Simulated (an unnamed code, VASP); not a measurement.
**Li2O: VASP beside the unnamed code**

```
Li O
1.0
     0.00000    2.31291    2.31291
     2.31291    0.00000    2.31291
     2.31291    2.31291    0.00000
Li O
2 1
Direct
  0.22700 0.26150 0.23850
  0.72700 0.76150 0.73850
  0.01995 0.99002 0.00998
```

Change from the starting cell: mode 5 frozen in at -0.080 Å and mode 6 at -0.027 Å (largest displacements).

Alike in both runs: task single point; functional PBE; k mesh 8 × 8 × 8; occupations gaussian, width 0.05 eV; no spin polarisation.

|  | VASP | unnamed code |
| --- | --- | --- |
| version | VASP 6.6.1 | unnamed code |
| potentials or method | VASP PAW PBE potentials, release 64 (Li_sv, O), cutoff 750 eV | scalar-relativistic, plane waves, PAW |
| valence electrons in the cell | 12 | 12 |

VASP gave:

| Quantity | Value |
| --- | --- |
| gap on the k mesh at the Fermi level (eV) | 4.91 |
| least direct gap on the mesh (eV) | 5.18 |
| pressure (GPa) | 1.0 |
| traceless stress, the component that is largest in VASP (GPa) | 0.79 |
| rms of the force components (eV/Å) | 0.330 |

Q: Estimate the unnamed code's values.

A: gap on the k mesh at the Fermi level (eV): 4.92; least direct gap on the mesh (eV): 5.18; pressure (GPa): 1.2; traceless stress, the component that is largest in VASP (GPa): 0.75; rms of the force components (eV/Å): 0.319.

Atom by atom the forces differ by 0.011 eV/Å (rms over components).

How long it took:

- unnamed code: 3.3 s of wall time on 1 thread of an Arm Neoverse V2, started by `dft run input.yaml --threads 1 --pin off --max-ram 2048MiB --backend cpu --events-out ev --progress --plain --runs-dir out`.

Each run was timed once on a host shared with other jobs, which can slow it. A time includes anything else that the run computed. The unnamed code was a development build.
